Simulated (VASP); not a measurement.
A run of VASP 6.6.1:

File INCAR:

```
SYSTEM = Na16H
PREC     = Accurate       ! precision mode
ENCUT    = 520            ! plane-wave cutoff, eV
EDIFF    = 1E-6           ! SCF threshold, eV
ISMEAR   = -1             ! smearing method
SIGMA    = 0.05           ! smearing width, eV
LREAL    = Auto         
LASPH    = .True.         ! aspherical terms in the spheres
NELM     = 100            ! most SCF steps
ALGO     = Normal         ! electronic algorithm
ISIF     = 2              ! what is computed and relaxed
LWAVE    = .False.        ! write WAVECAR
LCHARG   = .True.         ! write CHGCAR
GGA      = PE             ! functional
LELF     = .True.         ! ELF
LVHAR    = .True.       
NBANDS   = 70             ! bands
```

The input KPOINTS:

```
regular mesh
0
Gamma
  2 2 2
  0 0 0
```

The input POSCAR:

```
Na16H
1.0
    8.4600000000      0.0000000000      0.0000000000
    0.0000000000      8.4600000000      0.0000000000
    0.0000000000      0.0000000000      8.4600000000
Na H
16 1
Direct
   -0.0358037825     -0.0421985816     -0.0269267139
    0.5198226950     -0.0010874704     -0.0236997636
   -0.0317966903      0.5645035461      0.0124113475
   -0.0344799054      0.0274468085      0.5024586288
    0.3039125296      0.2402600473      0.2335579196
    0.5042789598      0.5062529551      0.0041371158
    0.4745862884      0.0004491726      0.5255200946
    0.7888888889      0.2331442080      0.2284515366
    0.0798936170      0.4701891253      0.4565957447
    0.2398936170      0.7769621749      0.2048817967
    0.2035460993      0.2272222222      0.7751891253
    0.4834160757      0.5185224586      0.4968912530
    0.7692434988      0.7084988180      0.3278014184
    0.7700236407      0.3119739953      0.7630496454
    0.2370449173      0.6855200946      0.7841134752
    0.7253546099      0.7587706856      0.7383687943
    0.0462529551      0.2213593381      0.3446926714
```

Potentials or basis: VASP PAW PBE potentials, release 64 (Na_pv, H).

Command:

```console
$ cat potpaw_PBE.64/Na_pv/POTCAR potpaw_PBE.64/H/POTCAR > POTCAR
$ mpirun -np 1 vasp_std > vasp.out
```

Hardware: 1 thread of Intel(R) Xeon(R) 6975P-C (Granite Rapids) (shared host).

Estimate the wall time of this run.

Run time: 4.8 min on 1 thread of Intel(R) Xeon(R) 6975P-C (Granite Rapids), on a shared host, peak memory 0.63 GiB. Counts: scf iterations 13, k points 8.
